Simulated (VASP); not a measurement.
# As in VASP: further runs

The runs below take As through single point, with r2SCAN.

Everything below comes from runs of VASP 6.6.1. Logs are shortened: lines on timing, memory, paths and dates and some standing lists are left out, and cuts for length are marked.

### Step 1. The cell of the first run

The cell holds a slab with vacuum, 2 atoms: a = 3.432 Å, b = 3.432 Å, c = 26.416 Å, α = 90.00°, β = 90.00°, γ = 120.00°.

### Step 2. Single point, r2SCAN (strain -4.0%)

The input, POSCAR:

```
As
1.0
    3.4319053094      0.0000000000      0.0000000000
   -1.7159526547      2.9721171813      0.0000000000
    0.0000000000      0.0000000000     26.4156438000
As
2
Direct
    0.3333333333      0.6666666667      0.3199093076
    0.6666666667      0.3333333333      0.3731581050
```

The input, INCAR.step1:

```
SYSTEM = As
PREC = Accurate ; ENCUT = 520
ISMEAR = 0 ; SIGMA = 0.01
LREAL = .FALSE. ; LASPH = .TRUE.
NELM = 60 ; LDIPOL = .TRUE.
IDIPOL = 3 ; DIPOL = 0.5 0.5 0.347
NBANDS = 12 ; GGA = PE
ALGO = Normal ; EDIFF = 1E-4
LWAVE = .TRUE. ; LCHARG = .FALSE.
```

The input, INCAR.step2:

```
SYSTEM = As
PREC = Accurate ; ENCUT = 520
EDIFF = 1E-6 ; ISMEAR = 0
SIGMA = 0.01 ; LREAL = .FALSE.
LASPH = .TRUE. ; NELM = 60
ALGO = Normal ; ISIF = 2
LWAVE = .FALSE. ; LCHARG = .FALSE.
LDIPOL = .TRUE. ; IDIPOL = 3
DIPOL = 0.5 0.5 0.347 ; METAGGA = R2SCAN
LMIXTAU = .TRUE. ; NBANDS = 12
ISTART = 1
```

The input, KPOINTS:

```
regular mesh
0
G
  12 12 1
  0 0 0
```

Potentials or basis: VASP PAW PBE potentials, release 64 (As).

Started as:

```console
> cat potpaw_PBE.64/As/POTCAR > POTCAR
> cp INCAR.step1 INCAR
> mpirun -np 1 vasp_std > vasp.out
> cp INCAR.step2 INCAR
> mpirun -np 1 vasp_std > vasp.out
```

OUTCAR:

```text
SYSTEM = As
   PREC = Accurate
   ENCUT = 520
   EDIFF = 1E-6
   ISMEAR = 0
   LREAL = .FALSE.
   LASPH = .TRUE.
   NELM = 60
   ISIF = 2
   METAGGA = R2SCAN
   ISTART = 1

 ion  position               nearest neighbor table
   1  0.333  0.667  0.320-   2 2.43   2 2.43   2 2.43
   2  0.667  0.333  0.373-   1 2.43   1 2.43   1 2.43

  LATTYP: Found a hexagonal cell.
 ALAT       =     3.4319053094
 C/A-ratio  =     7.6970782753

  Lattice vectors:

 A1 = (   3.4319053094,   0.0000000000,   0.0000000000)
 A2 = (  -1.7159526547,   2.9721171813,   0.0000000000)
 A3 = (   0.0000000000,   0.0000000000,  26.4156438000)

Analysis of symmetry for initial positions (statically):
=====================================================================
 Subroutine PRICEL returns:
 Original cell was already a primitive cell.

 Routine SETGRP: Setting up the symmetry group for a
 hexagonal supercell.

 Subroutine GETGRP returns: Found 12 space group operations
 (whereof  6 operations were pure point group operations)
 out of a pool of 24 trial point group operations.

The static configuration has the point symmetry C_3v.
 The point group associated with its full space group is D_3d.

Analysis of symmetry for dynamics (positions and initial velocities):
=====================================================================
 Subroutine PRICEL returns:
 Original cell was already a primitive cell.

 Routine SETGRP: Setting up the symmetry group for a
 hexagonal supercell.

 Subroutine GETGRP returns: Found 12 space group operations
 (whereof  6 operations were pure point group operations)
 out of a pool of 24 trial point group operations.

The dynamic configuration has the point symmetry C_3v.
 The point group associated with its full space group is D_3d.

 Subroutine INISYM returns: Found 12 space group operations
 (whereof  6 operations are pure point group operations),
 and found     1 'primitive' translations

----------------------------------------------------------------------------------------

                                     Primitive cell

  volume of cell :     269.4402

  direct lattice vectors                    reciprocal lattice vectors
     3.431905309  0.000000000  0.000000000     0.291383331  0.168230244  0.000000000
    -1.715952655  2.972117181  0.000000000     0.000000000  0.336460489  0.000000000
     0.000000000  0.000000000 26.415643800     0.000000000  0.000000000  0.037856355

[... 93 lines left out ...]
   EFERMI_NEDOS =   21; number of points for ismear=-14 and -15
   IALGO  =     38    algorithm
   IMIX   =      4    mixing-type and parameters
     AMIX     =   0.40;   BMIX     =  1.00
     AMIX_MAG =   1.60;   BMIX_MAG =  1.00
  volume/ion in A,a.u.               =     134.72       909.14
  Fermi-wavevector in a.u.,A,eV,Ry     =   0.546077  1.031936  4.057261  0.298200
  Thomas-Fermi vector in A             =   1.575727
   LORBIT       =      0    0 simple, 1 ext, 2 COOP (PROOUT), +10 PAW based schemes
   METAGGA = R2SCAN    functional components
   LHFCALC =     F    Hartree Fock is set to
   AEXX    =    0.0000 exact exchange contribution
   IVDW    =     0    specifies the selected vdW correction
   LEPSILON=     F    determine dielectric tensor
   LRPA    =     F    only Hartree local field effects (RPA)
 non-spin polarized calculation
 Gauss-broadening in eV      SIGMA  =   0.01
  energy-cutoff  :      520.00
  volume of cell :      269.44
 maximum number of plane-waves:      7317
 NGX is ok and might be reduce to    28

 dipolmoment           0.000000      0.000000      0.000000 electrons x Angstroem

 number of electron       9.9999999 magnetization

 dipolmoment           0.000000      0.000000     -0.000000 electrons x Angstroem

 Free energy of the ion-electron system (eV)
  ---------------------------------------------------
  ext. energy  EPLUGINS =         0.00000000
  ---------------------------------------------------
  free energy    TOTEN  =       -29.29627566 eV

  energy without entropy =      -29.29627566  energy(sigma->0) =      -29.29627566

 E-fermi :  -3.5446     XC(G=0):  -2.0092

 val. band max:       -3.5872719812   @ k =   0.0000   0.0000   0.0000
 cond. band min:      -2.0662443672   @ k =   0.3333  -0.0000   0.0000
 fundamental gap:      1.5210276140
 Fermi energy:        -3.5445655224

 k-point     1 :       0.0000    0.0000    0.0000
  band No.  band energies     occupation
      1     -18.8396      2.00000
      2     -11.6873      2.00000
      3      -4.9750      2.00000
      4      -3.5873      2.00000
      5      -3.5873      2.00000
      6      -0.6085      0.00000
      7       0.2407      0.00000
      8       0.2407      0.00000
      9       1.3849      0.00000
     10       1.5270      0.00000
     11       1.8995      0.00000
     12       2.1235      0.00000
[... 256 lines left out ...]
 k-point    19 :       0.3333    0.3333    0.0000
  band No.  band energies     occupation
      1     -14.4813      2.00000
      2     -14.4813      2.00000
      3      -9.0058      2.00000
      4      -6.2548      2.00000
      5      -6.2548      2.00000
      6      -2.0249      0.00000
      7       1.1385      0.00000
      8       1.1386      0.00000
      9       4.9035      0.00000
     10       6.3865      0.00000
     11       6.3872      0.00000
     12       6.9712      0.00000

------------------------ aborting loop because EDIFF is reached ----------------------------------------

 vacuum level on the upper side and lower side of the slab       (xc-potential included)         0.000        -0.001

  FORCE on cell =-STRESS in cart. coord.  units (eV):
  Direction    XX          YY          ZZ          XY          YZ          ZX
  --------------------------------------------------------------------------------------
  -------------------------------------------------------------------------------------
  Total        2.2202621      2.2202621      0.1000304      0.0000000      0.0000000      0.0000000
  in kB       13.2023852     13.2023852      0.5948125      0.0000000      0.0000000      0.0000000
  external PRESSURE =       8.9998609 kB  Pullay stress =       0.0000000 kB

 VOLUME and BASIS-vectors are now :
 -----------------------------------------------------------------------------
  energy-cutoff  :      520.00
  volume of cell :      269.44
      direct lattice vectors                 reciprocal lattice vectors
     3.431905309  0.000000000  0.000000000     0.291383331  0.168230244  0.000000000
    -1.715952655  2.972117181  0.000000000     0.000000000  0.336460489  0.000000000
     0.000000000  0.000000000 26.415643800     0.000000000  0.000000000  0.037856355

 POSITION                                       TOTAL-FORCE (eV/Angst)
 -----------------------------------------------------------------------------------
     -0.00000      1.98141      8.45061         0.000000     -0.000000     -0.073257
      1.71595      0.99071      9.85721        -0.000000      0.000000      0.073257
 -----------------------------------------------------------------------------------
    total drift:                               -0.000001      0.000000      0.000051

  FREE ENERGIE OF THE ION-ELECTRON SYSTEM (eV)
  ---------------------------------------------------
  free  energy   TOTEN  =       -29.2962756614 eV

  energy  without entropy=      -29.2962756614  energy(sigma->0) =      -29.29627566

 vacuum level on the upper side and lower side of the slab         1.552         1.551
```

It took 3.9 min on 1 thread of Intel Xeon 6975P-C (Granite Rapids), shared host; peak memory 0.4 GiB.

Results:

| Quantity | Value |
| --- | --- |
| Free energy | -29.2963 eV |
| Largest force | 0.073 eV/Å |
| Band gap on the k mesh | 1.52 eV (least direct gap 2.81 eV) |

Forces in eV/Å, atoms in the order of the input:
```
As   0.000  0.000 -0.073
As   0.000  0.000  0.073
```

Caveat: the cell differs from its parent crystal (strain -4.0%); the PAW data sets were made with another functional, which shifts forces and pressure a little.

### Step 3. Single point, r2SCAN (strain +4.0%)

The input, POSCAR:

```
As
1.0
    3.7178974185      0.0000000000      0.0000000000
   -1.8589487092      3.2197936131      0.0000000000
    0.0000000000      0.0000000000     26.4156438000
As
2
Direct
    0.3333333333      0.6666666667      0.3212653415
    0.6666666667      0.3333333333      0.3718020711
```

The input, INCAR.step1:

```
SYSTEM = As
ALGO = Normal ; DIPOL = 0.5 0.5 0.347
EDIFF = 1E-4 ; ENCUT = 520
GGA = PE ; IDIPOL = 3
ISMEAR = 0 ; LASPH = .True.
LCHARG = .False. ; LDIPOL = .True.
LREAL = .False. ; LWAVE = .True.
NBANDS = 12 ; NELM = 60
PREC = Accurate ; SIGMA = 0.01
```

The input, INCAR.step2:

```
SYSTEM = As
ALGO = Normal ; DIPOL = 0.5 0.5 0.347
EDIFF = 1E-7 ; ENCUT = 520
IDIPOL = 3 ; ISIF = 2
ISMEAR = 0 ; ISTART = 1
LASPH = .True. ; LCHARG = .False.
LDIPOL = .True. ; LMIXTAU = .True.
LREAL = .False. ; LWAVE = .False.
METAGGA = R2SCAN ; NBANDS = 12
NELM = 60 ; PREC = Accurate
SIGMA = 0.01
```

The input, KPOINTS:

```
k-points
0
Gamma
  12 12 1
  0 0 0
```

Potentials or basis: VASP PAW PBE potentials, release 64 (As).

Started as:

```console
> cat potpaw_PBE.64/As/POTCAR > POTCAR
> cp INCAR.step1 INCAR
> mpirun -np 1 vasp_std > vasp.out
> cp INCAR.step2 INCAR
> mpirun -np 1 vasp_std > vasp.out
```

Wall time 3.3 min (1 thread of Intel Xeon 6975P-C (Granite Rapids), shared host); peak memory 0.41 GiB.

Results (log left out):

```
Free energy            : -29.3109 eV
Largest force          : 0.054 eV/Å
Band gap on the k mesh : 1.73 eV (least direct gap 1.78 eV)
```

Forces in eV/Å, atoms in the order of the input:
```
As   0.000  0.000 -0.054
As   0.000  0.000  0.054
```

Levels at points of the mesh, in eV from the valence-band top:
```csv
k point,band 2,band 3,band 4,band 5,band 6,band 7,band 8,band 9
"(0.00, 0.00, 0.00)",-7.03,-0.35,-0.35,-0.05,1.73,3.48,3.48,5.68
"(0.50, 0.00, 0.00)",-9.34,-3.19,-2.11,-1.27,2.14,3.82,4.80,7.14
```

Caveat: the cell differs from its parent crystal (strain +4.0%); the PAW data sets were made with another functional, which shifts forces and pressure a little.
